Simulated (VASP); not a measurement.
# Sb (P6_3/mmc) in VASP: a series of runs, part 2 of 3

VASP 6.6.1.

### Step 3. Electric field gradients, PBEsol (zz strain of -1 %)

INCAR

```
SYSTEM = Sb
PREC = Accurate ; ENCUT = 400
EDIFF = 1E-8 ; ISMEAR = -1
SIGMA = 0.05 ; LREAL = .FALSE.
LASPH = .TRUE. ; NELM = 120
ALGO = Normal ; ISIF = 2
LWAVE = .FALSE. ; LCHARG = .FALSE.
GGA = PS ; LEFG = .TRUE.
NBANDS = 12 ; GGA_COMPAT = .FALSE.
```

KPOINTS

```
regular mesh
0
G
  12 12 7
  0 0 0
```

POSCAR

```
Sb
1.0
    3.3690001795      0.0000000000      0.0000000000
   -1.6845000898      2.9176397408      0.0000000000
    0.0000000000      0.0000000000      5.2767000000
Sb
2
Direct
    0.3333333333      0.6666666667      0.2500000000
    0.6666666667      0.3333333333      0.7500000000
```

Potentials or basis: VASP PAW PBE potentials, release 64 (Sb).

Launch:

```bash
> cat potpaw_PBE.64/Sb/POTCAR > POTCAR
> mpirun -np 1 vasp_std > vasp.out
```

OUTCAR:

```text
SYSTEM = Sb
   PREC = Accurate
   ENCUT = 400
   EDIFF = 1E-8
   ISMEAR = -1
   LREAL = .FALSE.
   LASPH = .TRUE.
   NELM = 120
   ISIF = 2
   GGA = PS

 ion  position               nearest neighbor table
   1  0.333  0.667  0.250-   2 3.28   2 3.28   2 3.28   2 3.28   2 3.28   2 3.28
   2  0.667  0.333  0.750-   1 3.28   1 3.28   1 3.28   1 3.28   1 3.28   1 3.28

  LATTYP: Found a hexagonal cell.
 ALAT       =     3.3690001795
 C/A-ratio  =     1.5662510296

  Lattice vectors:

 A1 = (   3.3690001795,   0.0000000000,   0.0000000000)
 A2 = (  -1.6845000898,   2.9176397408,   0.0000000000)
 A3 = (   0.0000000000,   0.0000000000,   5.2767000000)

Analysis of symmetry for initial positions (statically):
=====================================================================
 Subroutine PRICEL returns:
 Original cell was already a primitive cell.

 Routine SETGRP: Setting up the symmetry group for a
 hexagonal supercell.
[... 553 lines left out ...]
  volume of cell :       51.87
      direct lattice vectors                 reciprocal lattice vectors
     3.369000179  0.000000000  0.000000000     0.296823968  0.171371398  0.000000000
    -1.684500090  2.917639741  0.000000000     0.000000000  0.342742795  0.000000000
     0.000000000  0.000000000  5.276700000     0.000000000  0.000000000  0.189512385

 POSITION                                       TOTAL-FORCE (eV/Angst)
 -----------------------------------------------------------------------------------
     -0.00000      1.94509      1.31917         0.000000      0.000000      0.000000
      1.68450      0.97255      3.95752        -0.000000      0.000000      0.000000
 -----------------------------------------------------------------------------------
    total drift:                               -0.000000      0.000000      0.000000

  FREE ENERGIE OF THE ION-ELECTRON SYSTEM (eV)
  ---------------------------------------------------
  free  energy   TOTEN  =        -8.6828921480 eV

  energy  without entropy=       -8.6733168453  energy(sigma->0) =       -8.67810450

 Electric field gradients (V/A^2)
---------------------------------------------------------------------
 ion       V_xx      V_yy      V_zz      V_xy      V_xz      V_yz
---------------------------------------------------------------------
   1      -9.822    -9.822    19.643     0.000     0.000    -0.000
   2      -9.822    -9.822    19.643     0.000    -0.000     0.000
---------------------------------------------------------------------

 Electric field gradients after diagonalization (V/A^2)
 (convention: |V_zz| > |V_xx| > |V_yy|)
----------------------------------------------------------------------
 ion       V_xx      V_yy      V_zz     asymmetry (V_yy - V_xx)/ V_zz
----------------------------------------------------------------------
   1      -9.822    -9.821    19.643       0.000
   2      -9.822    -9.821    19.643       0.000
----------------------------------------------------------------------

           NMR quadrupolar parameters

 Cq : quadrupolar parameter    Cq=e*Q*V_zz/h
 eta: asymmetry parameters     (V_yy - V_xx)/ V_zz
 Q  : nuclear electric quadrupole moment in mb (millibarn)
----------------------------------------------------------------------
 ion       Cq(MHz)       eta       Q (mb)
----------------------------------------------------------------------
   1       0.047       0.000       1.000
   2       0.047       0.000       1.000
----------------------------------------------------------------------
```

OSZICAR:

```text
N       E                     dE             d eps       ncg     rms          rms(c)
DAV:   1     0.262596278333E+02    0.26260E+02   -0.30652E+03  1824   0.536E+02
DAV:   2    -0.735932042998E+01   -0.33619E+02   -0.32520E+02  2388   0.983E+01
DAV:   3    -0.868690780127E+01   -0.13276E+01   -0.13185E+01  2268   0.216E+01
DAV:   4    -0.869618478351E+01   -0.92770E-02   -0.92762E-02  2092   0.227E+00
DAV:   5    -0.869628573392E+01   -0.10095E-03   -0.10095E-03  2208   0.248E-01    0.251E+00
DAV:   6    -0.868767229110E+01    0.86134E-02   -0.33869E-03  2064   0.276E-01    0.144E+00
DAV:   7    -0.868290353993E+01    0.47688E-02   -0.65967E-03  1932   0.385E-01    0.360E-02
DAV:   8    -0.868289304863E+01    0.10491E-04   -0.82108E-05  2236   0.650E-02    0.142E-02
DAV:   9    -0.868289305940E+01   -0.10769E-07   -0.15626E-06  2080   0.934E-03    0.369E-03
DAV:  10    -0.868289251809E+01    0.54132E-06   -0.22983E-07  2136   0.263E-03    0.284E-03
DAV:  11    -0.868289213919E+01    0.37889E-06   -0.58131E-09  1560   0.553E-04    0.135E-04
DAV:  12    -0.868289215714E+01   -0.17948E-07   -0.89586E-10  1148   0.213E-04    0.102E-04
DAV:  13    -0.868289214805E+01    0.90932E-08   -0.14793E-10  1048   0.929E-05
   1 F= -.86828921E+01 E0= -.86781045E+01  d E =-.957530E-02
```

stdout:

```text
POSCAR found type information on POSCAR Sb
 POSCAR found :  1 types and       2 ions
 scaLAPACK will be used
 -----------------------------------------------------------------------------
|                                                                             |
|                                                                             |
|     You enforced a specific xc type in the INCAR file but a different       |
|     I HOPE YOU KNOW WHAT YOU ARE DOING!                                     |
|                                                                             |
 -----------------------------------------------------------------------------

 LDA part: xc-table for (Slater+PW92), standard interpolation
 POSCAR, INCAR and KPOINTS ok, starting setup
 FFT: planning ... GRIDC
 FFT: planning ... GRID_SOFT
 FFT: planning ... GRID
 WAVECAR not read
 entering main loop
ion   1

ion   2
```

Run time: 12 s. Hardware: 1 thread of Intel Xeon 8481C, shared host; peak memory 0.17 GiB.

What came out:

- Free energy: -8.6829 eV
- Pressure: 0.5 GPa
- Band gap on the k mesh: zero (bands 5 and 6 overlap by 6.95 eV)
- Largest electric field gradient by atom: Sb +19.6 V/Å²

Stress tensor (GPa, compression positive):
```
 0.84  0.00  0.00
 0.00  0.84  0.00
 0.00  0.00 -0.08
```

Levels at points of the mesh, in eV from the Fermi level:
```
           k point  band 2  band 3  band 4  band 5  band 6  band 7  band 8  band 9
(0.00, 0.00, 0.00)   -8.87   -6.01    3.25    3.25    5.11    5.11    6.27    7.32
(0.50, 0.00, 0.00)   -8.27   -4.21   -2.85   -2.45   -0.22    0.03    3.84    4.15
```

Electric field gradients, principal values (V/Å²):
```tsv
atom	least	middle	greatest (by size)
1 Sb	-9.821	-9.822	19.643
2 Sb	-9.821	-9.822	19.643
```

Caveat: the cell differs from its parent crystal (zz strain of -1 %); without QUAD_EFG the Cq values of the log hold for a quadrupole moment of 1 mb, not for the nuclei; the PAW data sets were made with another functional, which shifts forces and pressure a little; spin-orbit coupling is left out, which moves the levels of the heavy elements.

### Step 4. Electric field gradients, PBEsol (zz strain of +1 %)

INCAR

```
PREC     = Accurate       # precision mode
ENCUT    = 400            # plane-wave cutoff, eV
EDIFF    = 1E-8           # SCF threshold, eV
ISMEAR   = -1             # smearing method
SIGMA    = 0.05           # smearing width, eV
LREAL    = False          # projectors in reciprocal space
LASPH    = True           # aspherical terms in the spheres
NELM     = 120            # most SCF steps
ALGO     = Normal         # electronic algorithm
ISIF     = 2              # what is computed and relaxed
LWAVE    = False          # write WAVECAR
LCHARG   = False          # write CHGCAR
GGA      = PS             # functional
LEFG     = True         
NBANDS   = 12             # bands
GGA_COMPAT= False
```

KPOINTS

```
Automatic mesh
0
Gamma
  12 12 7
```

Changes to POSCAR since step 3:

```diff
@@ -4,3 +4,3 @@
    -1.6845000898      2.9176397408      0.0000000000
-    0.0000000000      0.0000000000      5.2767000000
+    0.0000000000      0.0000000000      5.3833000000
 Sb
```

Potentials or basis: VASP PAW PBE potentials, release 64 (Sb).

Launch:

```bash
> cat potpaw_PBE.64/Sb/POTCAR > POTCAR
> mpirun -np 1 vasp_std > vasp.out
```

OUTCAR:

```text
PREC = Accurate
   ENCUT = 400
   EDIFF = 1E-8
   ISMEAR = -1
   LREAL = False
   LASPH = True
   NELM = 120
   ISIF = 2
   GGA = PS

 ion  position               nearest neighbor table
   1  0.333  0.667  0.250-   2 3.32   2 3.32   2 3.32   2 3.32   2 3.32   2 3.32
   2  0.667  0.333  0.750-   1 3.32   1 3.32   1 3.32   1 3.32   1 3.32   1 3.32

  LATTYP: Found a hexagonal cell.
 ALAT       =     3.3690001795
 C/A-ratio  =     1.5978924646

  Lattice vectors:

 A1 = (   3.3690001795,   0.0000000000,   0.0000000000)
 A2 = (  -1.6845000898,   2.9176397408,   0.0000000000)
 A3 = (   0.0000000000,   0.0000000000,   5.3833000000)

Analysis of symmetry for initial positions (statically):
=====================================================================
 Subroutine PRICEL returns:
 Original cell was already a primitive cell.

 Routine SETGRP: Setting up the symmetry group for a
 hexagonal supercell.

 Subroutine GETGRP returns: Found 24 space group operations
 (whereof 12 operations were pure point group operations)
 out of a pool of 24 trial point group operations.

The static configuration has the point symmetry D_3d.
 The point group associated with its full space group is D_6h.

Analysis of symmetry for dynamics (positions and initial velocities):
=====================================================================
 Subroutine PRICEL returns:
 Original cell was already a primitive cell.

 Routine SETGRP: Setting up the symmetry group for a
 hexagonal supercell.

 Subroutine GETGRP returns: Found 24 space group operations
 (whereof 12 operations were pure point group operations)
 out of a pool of 24 trial point group operations.

The dynamic configuration has the point symmetry D_3d.
 The point group associated with its full space group is D_6h.

 Subroutine INISYM returns: Found 24 space group operations
 (whereof 12 operations are pure point group operations),
 and found     1 'primitive' translations

----------------------------------------------------------------------------------------

                                     Primitive cell

  volume of cell :      52.9153

  direct lattice vectors                    reciprocal lattice vectors
     3.369000179  0.000000000  0.000000000     0.296823968  0.171371398  0.000000000
    -1.684500090  2.917639741  0.000000000     0.000000000  0.342742795  0.000000000
     0.000000000  0.000000000  5.383300000     0.000000000  0.000000000  0.185759664

  length of vectors
     3.369000179  3.369000180  5.383300000     0.342742795  0.342742795  0.185759664

  position of ions in fractional coordinates (direct lattice)
     0.333333333  0.666666667  0.250000000
     0.666666667  0.333333333  0.750000000

  ion indices of the primitive-cell ions
   primitive index   ion index
                 1           1
                 2           2

----------------------------------------------------------------------------------------

[... 85 lines left out ...]
   EFERMI_NEDOS =   21; number of points for ismear=-14 and -15
   IALGO  =     38    algorithm
   IMIX   =      4    mixing-type and parameters
     AMIX     =   0.40;   BMIX     =  1.00
     AMIX_MAG =   1.60;   BMIX_MAG =  1.00
  volume/ion in A,a.u.               =      26.46       178.55
  Fermi-wavevector in a.u.,A,eV,Ry     =   0.939466  1.775333 12.008453  0.882596
  Thomas-Fermi vector in A             =   2.066781
   LORBIT       =      0    0 simple, 1 ext, 2 COOP (PROOUT), +10 PAW based schemes
   GGA     = PS    functional components
   LHFCALC =     F    Hartree Fock is set to
   AEXX    =    0.0000 exact exchange contribution
   IVDW    =     0    specifies the selected vdW correction
   LEPSILON=     F    determine dielectric tensor
   LRPA    =     F    only Hartree local field effects (RPA)
 non-spin polarized calculation
  energy-cutoff  :      400.00
  volume of cell :       52.92
 maximum number of plane-waves:       996
 NGX is ok and might be reduce to    24

 number of electron      10.0000001 magnetization

 Free energy of the ion-electron system (eV)
  ---------------------------------------------------
  ext. energy  EPLUGINS =         0.00000000
  ---------------------------------------------------
  free energy    TOTEN  =        -8.67673304 eV

  energy without entropy =       -8.66526669  energy(sigma->0) =       -8.67099987

 E-fermi :   8.6331     XC(G=0): -10.4080

 val. band max:        8.6318982286   @ k =   0.2500  -0.0000   0.4286
 cond. band min:       8.6804375335   @ k =   0.2500   0.0833   0.4286
 fundamental gap:      0.0485393049
 Fermi energy:         8.6330657349

 k-point     1 :       0.0000    0.0000    0.0000
  band No.  band energies     occupation
      1      -4.4707      2.00000
      2      -0.3992      2.00000
      3       2.7028      2.00000
      4      12.0157      0.00000
      5      12.0157      0.00000
      6      13.7544      0.00000
      7      13.7544      0.00000
      8      14.4567      0.00000
      9      16.1106      0.00000
     10      17.4775      0.00000
     11      18.5359      0.00000
     12      18.5359      0.00000
[... 331 lines left out ...]
 k-point    24 :       0.3333   -0.0000    0.1429
  band No.  band energies     occupation
      1      -2.4601      2.00000
      2       0.5940      2.00000
      3       4.4540      2.00000
      4       5.7833      2.00000
      5       7.5959      2.00000
      6       9.4370      0.00000
      7      11.1375      0.00000
      8      12.4818      0.00000
      9      13.6080      0.00000
     10      15.7992      0.00000
     11      17.5021      0.00000
     12      18.4850      0.00000

 [... further k-points ...]

------------------------ aborting loop because EDIFF is reached ----------------------------------------

  FORCE on cell =-STRESS in cart. coord.  units (eV):
  Direction    XX          YY          ZZ          XY          YZ          ZX
  --------------------------------------------------------------------------------------
  -------------------------------------------------------------------------------------
  Total       -0.1460538     -0.1460538     -0.5371145      0.0000000     -0.0000000      0.0000000
  in kB       -4.4222371     -4.4222371    -16.2628332      0.0000000     -0.0000000      0.0000000
  external PRESSURE =      -8.3691025 kB  Pullay stress =       0.0000000 kB

 VOLUME and BASIS-vectors are now :
 -----------------------------------------------------------------------------
  energy-cutoff  :      400.00
  volume of cell :       52.92
      direct lattice vectors                 reciprocal lattice vectors
     3.369000179  0.000000000  0.000000000     0.296823968  0.171371398  0.000000000
    -1.684500090  2.917639741  0.000000000     0.000000000  0.342742795  0.000000000
     0.000000000  0.000000000  5.383300000     0.000000000  0.000000000  0.185759664

 POSITION                                       TOTAL-FORCE (eV/Angst)
 -----------------------------------------------------------------------------------
     -0.00000      1.94509      1.34583        -0.000000      0.000000      0.000000
      1.68450      0.97255      4.03748         0.000000     -0.000000      0.000000
 -----------------------------------------------------------------------------------
    total drift:                                0.000000     -0.000000      0.000000

  FREE ENERGIE OF THE ION-ELECTRON SYSTEM (eV)
  ---------------------------------------------------
  free  energy   TOTEN  =        -8.6767330388 eV

  energy  without entropy=       -8.6652666948  energy(sigma->0) =       -8.67099987

 Electric field gradients (V/A^2)
---------------------------------------------------------------------
 ion       V_xx      V_yy      V_zz      V_xy      V_xz      V_yz
---------------------------------------------------------------------
   1     -10.793   -10.793    21.586     0.000     0.000    -0.000
   2     -10.793   -10.793    21.586     0.000    -0.000     0.000
---------------------------------------------------------------------

 Electric field gradients after diagonalization (V/A^2)
 (convention: |V_zz| > |V_xx| > |V_yy|)
----------------------------------------------------------------------
 ion       V_xx      V_yy      V_zz     asymmetry (V_yy - V_xx)/ V_zz
----------------------------------------------------------------------
   1     -10.793   -10.793    21.586       0.000
   2     -10.793   -10.793    21.586       0.000
----------------------------------------------------------------------

           NMR quadrupolar parameters

 Cq : quadrupolar parameter    Cq=e*Q*V_zz/h
 eta: asymmetry parameters     (V_yy - V_xx)/ V_zz
 Q  : nuclear electric quadrupole moment in mb (millibarn)
----------------------------------------------------------------------
 ion       Cq(MHz)       eta       Q (mb)
----------------------------------------------------------------------
   1       0.052       0.000       1.000
   2       0.052       0.000       1.000
----------------------------------------------------------------------
```

Run time: 23 s. Hardware: 1 thread of Intel Xeon 8481C, shared host; peak memory 0.17 GiB.

Results:

```yaml
Free_energy: -8.6767 eV
Pressure: -0.8 GPa
Band_gap_on_the_k_mesh: zero (bands 5 and 6 overlap by 7.00 eV)
Largest_electric_field_gradient_by_atom: Sb +21.6 V/Å²
```

Electric field gradients, principal values (V/Å²):
| atom | least | middle | greatest (by size) |
| --- | --- | --- | --- |
| 1 Sb | -10.793 | -10.793 | 21.586 |
| 2 Sb | -10.793 | -10.793 | 21.586 |

Caveat: the cell differs from its parent crystal (zz strain of +1 %); without QUAD_EFG the Cq values of the log hold for a quadrupole moment of 1 mb, not for the nuclei; the PAW data sets were made with another functional, which shifts forces and pressure a little; spin-orbit coupling is left out, which moves the levels of the heavy elements.

(Part 2 of 3 ends here.)

The gap in the log of VASP goes by the Fermi energy; the results here count the filled bands.